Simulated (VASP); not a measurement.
# Hf (P6_3/mmc) in VASP: further runs

Runs on Hf. Level: LDA. Tasks: single point.

Everything below comes from runs of VASP 6.6.1. Logs are shortened: lines on timing, memory, paths and dates and some standing lists are left out, and cuts for length are marked.

## 1. The cell of the first run

It takes space group P6_3/mmc (No. 194, hexagonal). Conventional cell: a = 3.076 Å, b = 3.076 Å, c = 4.881 Å, α = 90.00°, β = 90.00°, γ = 120.00°. Within 4.0 Å of Hf (site symmetry -6m2) lie 12 Hf at 3.02 to 3.08 Å.

## 2. Single point, LDA (20.00 Å³/atom)

The input, INCAR:

```
PREC     = Accurate       # precision mode
ENCUT    = 520            # plane-wave cutoff, eV
EDIFF    = 1E-7           # SCF threshold, eV
ISMEAR   = -1             # smearing method
SIGMA    = 0.1            # smearing width, eV
LREAL    = False          # projectors in reciprocal space
LASPH    = True           # aspherical terms in the spheres
NELM     = 60             # most SCF steps
ALGO     = Normal         # electronic algorithm
ISIF     = 2              # what is computed and relaxed
LWAVE    = False          # write WAVECAR
LCHARG   = False          # write CHGCAR
GGA      = CA             # functional
NBANDS   = 17             # bands
```

The input, KPOINTS:

```
regular mesh
0
Gamma
  19 19 11
```

The input, POSCAR:

```
Hf
1.0
    3.0762518140      0.0000000000      0.0000000000
   -1.5381259070      2.6641122194      0.0000000000
    0.0000000000      0.0000000000      4.8806804052
Hf
2
Direct
    0.3333333333      0.6666666667      0.2500000000
    0.6666666667      0.3333333333      0.7500000000
```

Potentials or basis: VASP PAW LDA potentials, release 64 (Hf_pv).

Run with:

```
$ cat potpaw_LDA.64/Hf_pv/POTCAR > POTCAR
$ mpirun -np 1 vasp_std > vasp.out
```

OUTCAR:

```text
PREC = Accurate
   ENCUT = 520
   EDIFF = 1E-7
   ISMEAR = -1
   LREAL = False
   LASPH = True
   NELM = 60
   ISIF = 2
   GGA = CA

 ion  position               nearest neighbor table
   1  0.333  0.667  0.250-   2 3.02   2 3.02   2 3.02   2 3.02   2 3.02   2 3.02
   2  0.667  0.333  0.750-   1 3.02   1 3.02   1 3.02   1 3.02   1 3.02   1 3.02

  LATTYP: Found a hexagonal cell.
 ALAT       =     3.0762518140
 C/A-ratio  =     1.5865672579

  Lattice vectors:

 A1 = (   3.0762518140,   0.0000000000,   0.0000000000)
 A2 = (  -1.5381259070,   2.6641122194,   0.0000000000)
 A3 = (   0.0000000000,   0.0000000000,   4.8806804052)

Analysis of symmetry for initial positions (statically):
=====================================================================
 Subroutine PRICEL returns:
 Original cell was already a primitive cell.

 Routine SETGRP: Setting up the symmetry group for a
 hexagonal supercell.

 Subroutine GETGRP returns: Found 24 space group operations
 (whereof 12 operations were pure point group operations)
 out of a pool of 24 trial point group operations.

The static configuration has the point symmetry D_3d.
 The point group associated with its full space group is D_6h.

Analysis of symmetry for dynamics (positions and initial velocities):
=====================================================================
 Subroutine PRICEL returns:
 Original cell was already a primitive cell.

 Routine SETGRP: Setting up the symmetry group for a
 hexagonal supercell.

 Subroutine GETGRP returns: Found 24 space group operations
 (whereof 12 operations were pure point group operations)
 out of a pool of 24 trial point group operations.

The dynamic configuration has the point symmetry D_3d.
 The point group associated with its full space group is D_6h.

 Subroutine INISYM returns: Found 24 space group operations
 (whereof 12 operations are pure point group operations),
 and found     1 'primitive' translations

----------------------------------------------------------------------------------------

                                     Primitive cell

  volume of cell :      39.9995

  direct lattice vectors                    reciprocal lattice vectors
     3.076251814  0.000000000  0.000000000     0.325070918  0.187679782  0.000000000
    -1.538125907  2.664112219  0.000000000     0.000000000  0.375359564  0.000000000
     0.000000000  0.000000000  4.880680405     0.000000000  0.000000000  0.204889466

  length of vectors
     3.076251814  3.076251814  4.880680405     0.375359564  0.375359564  0.204889466

  position of ions in fractional coordinates (direct lattice)
     0.333333333  0.666666667  0.250000000
     0.666666667  0.333333333  0.750000000

  ion indices of the primitive-cell ions
   primitive index   ion index
                 1           1
                 2           2

----------------------------------------------------------------------------------------

 KPOINTS: regular mesh

Automatic generation of k-mesh.
 Grid dimensions read from file:
 generate k-points for:   19   19   11

 Generating k-lattice:

  Cartesian coordinates                     Fractional coordinates (reciprocal lattice)
     0.017108996  0.009877883  0.000000000     0.052631579  0.000000000  0.000000000
     0.000000000  0.019755767  0.000000000     0.000000000  0.052631579  0.000000000
     0.000000000  0.000000000  0.018626315     0.000000000  0.000000000  0.090909091

  Length of vectors
     0.019755767  0.019755767  0.018626315

  Shift w.r.t. Gamma in fractional coordinates (k-lattice)
     0.000000000  0.000000000  0.000000000

 Subroutine IBZKPT returns following result:
 ===========================================

 Found    240 irreducible k-points:

 Following reciprocal coordinates:
            Coordinates               Weight
  0.000000  0.000000  0.000000      1.000000
  0.052632  0.000000  0.000000      6.000000
  0.105263  0.000000  0.000000      6.000000
  0.157895 -0.000000  0.000000      6.000000
  0.210526  0.000000  0.000000      6.000000
  0.263158  0.000000  0.000000      6.000000
[... 16 lines left out ...]
  0.263158  0.105263  0.000000     12.000000
  0.315789  0.105263  0.000000     12.000000
 [... further k-points ...]
   k-points           NKPTS =    240   k-points in BZ     NKDIM =    240   number of bands    NBANDS=     17
   number of dos      NEDOS =    301   number of ions     NIONS =      2
   total plane-waves  NPLWV =  20736
   dimension x,y,z NGX =    24 NGY =   24 NGZ =   36
   dimension x,y,z NGXF=    48 NGYF=   48 NGZF=   72
   ions per type =               2
   NGX,Y,Z   is equivalent  to a cutoff of  12.97, 12.97, 12.26 a.u.
   NGXF,Y,Z  is equivalent  to a cutoff of  25.94, 25.94, 24.52 a.u.
 SYSTEM =  unknown system
   PREC   = accura    normal or accurate (medium, high low for compatibility)
   ISTART =      0    job   : 0-new  1-cont  2-samecut
   ICHARG =      2    charge: 1-file 2-atom 10-const
   ISPIN  =      1    spin polarized calculation?
   LNONCOLLINEAR =      F non collinear calculations
   LSORBIT =      F    spin-orbit coupling
   LASPH  =      T    aspherical Exc in radial PAW
   ENCUT  =  520.0 eV  38.22 Ry    6.18 a.u.   5.72  5.72  9.07*2*pi/ulx,y,z
   NELM   =     60;   NELMIN=  2; NELMDL= -5     # of ELM steps
   EDIFF  = 0.1E-06   stopping-criterion for ELM
   LREAL  =      F    real-space projection
   EDIFFG = 0.1E-05   stopping-criterion for IOM
   NSW    =      0    number of steps for IOM
   IBRION =     -1    ionic relax: 0-MD 1-quasi-New 2-CG
   NFREE  =      0    steps in history (QN), initial steepest desc. (CG)
   ISIF   =      2    stress and relaxation
   ISYM   =      2    0-nonsym 1-usesym 2-fastsym
   POTIM  = 0.5000    time-step for ionic-motion
   TEBEG  =    0.0;   TEEND  =   0.0 temperature during run
   PSTRESS=    0.0 pullay stress
   NELECT =      20.0000    total number of electrons
   NUPDOWN=      -1.0000    fix difference up-down
   EMIN   =  10.00;   EMAX   =-10.00  energy-range for DOS
   EFERMI =   0.00;   METHOD = LEGACY
   ISMEAR =    -1;   SIGMA  =   0.10  broadening in eV -4-tet -1-fermi 0-gaus
   EFERMI_NEDOS =   21; number of points for ismear=-14 and -15
   IALGO  =     38    algorithm
   IMIX   =      4    mixing-type and parameters
     AMIX     =   0.40;   BMIX     =  1.00
     AMIX_MAG =   1.60;   BMIX_MAG =  1.00
  volume/ion in A,a.u.               =      20.00       134.97
  Fermi-wavevector in a.u.,A,eV,Ry     =   1.299371  2.455456 22.971608  1.688366
  Thomas-Fermi vector in A             =   2.430639
   LORBIT       =      0    0 simple, 1 ext, 2 COOP (PROOUT), +10 PAW based schemes
   GGA     = CA    functional components
   LHFCALC =     F    Hartree Fock is set to
   AEXX    =    0.0000 exact exchange contribution
   IVDW    =     0    specifies the selected vdW correction
   LEPSILON=     F    determine dielectric tensor
   LRPA    =     F    only Hartree local field effects (RPA)
 non-spin polarized calculation
  energy-cutoff  :      520.00
  volume of cell :       40.00
 maximum number of plane-waves:      1092
 NGX is ok and might be reduce to    24

 number of electron      20.0000007 magnetization

 Free energy of the ion-electron system (eV)
  ---------------------------------------------------
  ext. energy  EPLUGINS =         0.00000000
  ---------------------------------------------------
  free energy    TOTEN  =       -21.38934280 eV

  energy without entropy =      -21.33498634  energy(sigma->0) =      -21.36216457

 E-fermi :   5.5947     XC(G=0): -11.9904

 val. band max:        5.5945080297   @ k =   0.3684   0.2632   0.4545
 cond. band min:       5.6142455975   @ k =   0.1579  -0.0000   0.3636
 fundamental gap:      0.0197375678
 Fermi energy:         5.5947445602

 k-point     1 :       0.0000    0.0000    0.0000
  band No.  band energies     occupation
      1     -25.2952      2.00000
      2     -24.2136      2.00000
      3     -24.2136      2.00000
      4     -24.0317      2.00000
      5     -24.0317      2.00000
      6     -24.0248      2.00000
[... 9 lines left out ...]
     16       8.4156      0.00000
     17      11.4859      0.00000

 k-point     2 :       0.0526    0.0000    0.0000
  band No.  band energies     occupation
      1     -25.2846      2.00000
      2     -24.2372      2.00000
      3     -24.2215      2.00000
      4     -24.0569      2.00000
      5     -24.0347      2.00000
      6     -24.0295      2.00000
[... 9 lines left out ...]
     16       8.3190      0.00000
     17      11.5689      0.00000

 k-point     3 :       0.1053    0.0000    0.0000
  band No.  band energies     occupation
      1     -25.2535      2.00000
      2     -24.3056      2.00000
      3     -24.2438      2.00000
      4     -24.1285      2.00000
      5     -24.0437      2.00000
      6     -24.0437      2.00000
[... 9 lines left out ...]
     16       8.0676      0.00000
     17      11.7768      0.00000

 k-point     4 :       0.1579   -0.0000    0.0000
  band No.  band energies     occupation
      1     -25.2034      2.00000
      2     -24.4111      2.00000
      3     -24.2773      2.00000
      4     -24.2362      2.00000
      5     -24.0675      2.00000
      6     -24.0583      2.00000
[... 9 lines left out ...]
     16       8.4434      0.00000
     17      12.0347      0.00000
[... 343 lines left out ...]
      1     -25.0329      2.00000
      2     -24.6807      2.00000
      3     -24.5755      2.00000
      4     -24.3503      2.00000
      5     -24.1584      2.00000
      6     -24.1448      2.00000
[... 9 lines left out ...]
     16      10.2630      0.00000
     17      12.3184      0.00000

 k-point    23 :       0.2632    0.1053    0.0000
  band No.  band energies     occupation
      1     -24.9486      2.00000
      2     -24.8091      2.00000
      3     -24.6658      2.00000
      4     -24.4123      2.00000
      5     -24.2096      2.00000
      6     -24.1730      2.00000
[... 9 lines left out ...]
     16      11.1234      0.00000
     17      12.4285      0.00000

 k-point    24 :       0.3158    0.1053    0.0000
  band No.  band energies     occupation
      1     -24.9193      2.00000
      2     -24.8633      2.00000
      3     -24.7421      2.00000
      4     -24.4647      2.00000
      5     -24.2661      2.00000
      6     -24.1971      2.00000
[... 9 lines left out ...]
     16      12.0249      0.00000
     17      12.5048      0.00000

 [... further k-points ...]

------------------------ aborting loop because EDIFF is reached ----------------------------------------

  FORCE on cell =-STRESS in cart. coord.  units (eV):
  Direction    XX          YY          ZZ          XY          YZ          ZX
  --------------------------------------------------------------------------------------
  -------------------------------------------------------------------------------------
  Total        1.3003433      1.3003433      1.4164143     -0.0000000      0.0000000      0.0000000
  in kB       52.0851413     52.0851413     56.7343526     -0.0000000      0.0000000      0.0000000
  external PRESSURE =      53.6348784 kB  Pullay stress =       0.0000000 kB

 VOLUME and BASIS-vectors are now :
 -----------------------------------------------------------------------------
  energy-cutoff  :      520.00
  volume of cell :       40.00
      direct lattice vectors                 reciprocal lattice vectors
     3.076251814  0.000000000  0.000000000     0.325070918  0.187679782  0.000000000
    -1.538125907  2.664112219  0.000000000     0.000000000  0.375359564  0.000000000
     0.000000000  0.000000000  4.880680405     0.000000000  0.000000000  0.204889466

 POSITION                                       TOTAL-FORCE (eV/Angst)
 -----------------------------------------------------------------------------------
     -0.00000      1.77607      1.22017        -0.000000      0.000000      0.000000
      1.53813      0.88804      3.66051         0.000000     -0.000000      0.000000
 -----------------------------------------------------------------------------------
    total drift:                               -0.000000      0.000000     -0.000000

  FREE ENERGIE OF THE ION-ELECTRON SYSTEM (eV)
  ---------------------------------------------------
  free  energy   TOTEN  =       -21.3893427975 eV

  energy  without entropy=      -21.3349863360  energy(sigma->0) =      -21.36216457
```

Wall time 44 s (1 thread of Intel Xeon 6975P-C (Granite Rapids), shared host); peak memory 0.25 GiB.

What came out:

```yaml
Free_energy: -21.3893 eV
Pressure: 5.4 GPa
Band_gap_on_the_k_mesh: zero (bands 10 and 11 overlap by 1.51 eV)
```

Levels at points of the mesh, in eV from the Fermi level:
```
           k point  band 8  band 9  band 10  band 11  band 12  band 13
(0.00, 0.00, 0.00)   -4.06    1.15     1.15     1.26     1.44     2.08
```

Caveat: the cell stands under pressure; spin-orbit coupling is left out, which moves the levels of the heavy elements.

(Part 1 of 2 ends here.)
